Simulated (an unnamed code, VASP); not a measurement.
## Two plane-wave programs on Sr2TeS

INCAR

```
  ALGO = Normal
  EDIFF = 1E-6
  ENCUT = 500
  GGA_COMPAT = False
  ISIF = 2
  ISMEAR = 0
  LASPH = True
  LCHARG = False
  LREAL = False
  LWAVE = False
  NBANDS = 24
  NELM = 120
  PREC = Accurate
  SIGMA = 0.01
```

KPOINTS

```
k-points
0
Gamma
  6 6 4
```

The input POSCAR:

```
Sr2TeS
1.0
    4.5333613764      0.0000000000      0.0000000000
    0.0000000000      4.5333613764      0.0000000000
    0.0000000000      0.0000000000      6.4137235356
S Sr Te
1 2 1
Direct
    0.0000000000      0.0000000000      0.0000000000
    0.0000000000      0.0000000000      0.5000000000
    0.5000000000      0.5000000000      0.0000000000
    0.5000000000      0.5000000000      0.5000000000
```

Input for the unnamed code:

```yaml
crystal:
  lattice:
    - [4.5333613764, 0.0, 0.0]
    - [0.0, 4.5333613764, 0.0]
    - [0.0, 0.0, 6.4137235356]
  atoms:
    - { symbol: S, position: [0.0, 0.0, 0.0] }
    - { symbol: Sr, position: [0.0, 0.0, 0.5] }
    - { symbol: Te, position: [0.5, 0.5, 0.5] }
    - { symbol: Sr, position: [0.5, 0.5, 0.0] }
kpoints:
  mp_grid: { grid: [6, 6, 4] }
hamiltonian:
  xc: lda
scf:
  occupations: { method: fixed }
output:
  optics: { e_range: [0, 14], de: 0.05, sigma: 0.1, bands: auto }
```

Alike in both runs: task single point; functional LDA; k mesh 6 × 6 × 4; no spin polarisation.

```csv
,VASP,unnamed code
version,VASP 6.6.1,unnamed code
potentials or method,"VASP PAW LDA potentials, release 64 (S, Sr_sv, Te)","plane waves, PAW"
plane-wave cutoff (eV),500,420
occupations,"gaussian, width 0.01 eV",fixed
valence electrons in the cell,32,42
```

The unnamed code gave:

- gap on the k mesh at the Fermi level (eV): 1.83

Q: Which values does VASP return?

A: gap on the k mesh at the Fermi level (eV): 1.80.

LDA's correlation is that of Perdew and Zunger in VASP and of Perdew and Wang (1992) in the unnamed code. VASP's potentials hold 32 valence electrons a cell and the unnamed code's 42, so a difference there can come from the potentials and not from the codes.

Neither program's run includes spin-orbit coupling.

Cost of the runs:

- unnamed code: 76 s of wall time on 4 threads of an Arm Neoverse N1, started by `dft run input.yaml --threads 4 --pin off --max-ram 3686MiB --backend cpu --events-out ev --progress --plain --runs-dir out`.

Each run was timed once on a shared host, so it is rough. A time includes anything else that the run computed. The unnamed code was a development build. These times show the scale of the cost.
